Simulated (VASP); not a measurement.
SrCl2:

```
Sr Cl
1.0
     0.00000    3.63161    3.43657
     3.63161    0.00000    3.43657
     3.63161    3.63161    0.00000
Sr Cl
1 2
Direct
  0.00000 0.00000 0.00000
  0.25000 0.25000 0.25000
  0.75000 0.75000 0.75000
```

This cell differs from its parent crystal: epitaxial xy strain +3.8%.

Base run:

| Item | Value |
| --- | --- |
| Program | VASP 6.6.1 |
| Functional | PBE |
| Potentials or basis | VASP PAW PBE potentials, release 64 (Sr_sv, Cl) |
| Cutoff | 520 eV |
| k mesh | 6 × 6 × 6 |
| Occupations | fermi-dirac, width 0.02 eV |
| Spin | no spin polarisation |

Its results: band gap on the k mesh 4.80 eV (least direct gap 5.06 eV); pressure -1.1 GPa.

The run is repeated on the same cell with these changes: functional from PBE to r2SCAN; occupations from fermi-dirac, width 0.02 eV to gaussian, width 0.01 eV. What comes out?

Band gap on the k mesh 5.42 eV (least direct gap 5.69 eV); pressure -1.9 GPa.

Caveats: the PAW data sets were made with another functional, which shifts forces and pressure a little (at least some runs).

A k mesh can miss the band edges.

Wall-clock times with 3 atoms in the input: PBE single point, 57 s; r2SCAN single point, 2.8 min. They ran on one MPI rank of AMD EPYC 7R13. Launch command: `mpirun -np 1 vasp_std > vasp.out`. The times give a sense of scale, and aren't a controlled comparison. The hosts were shared with other jobs.
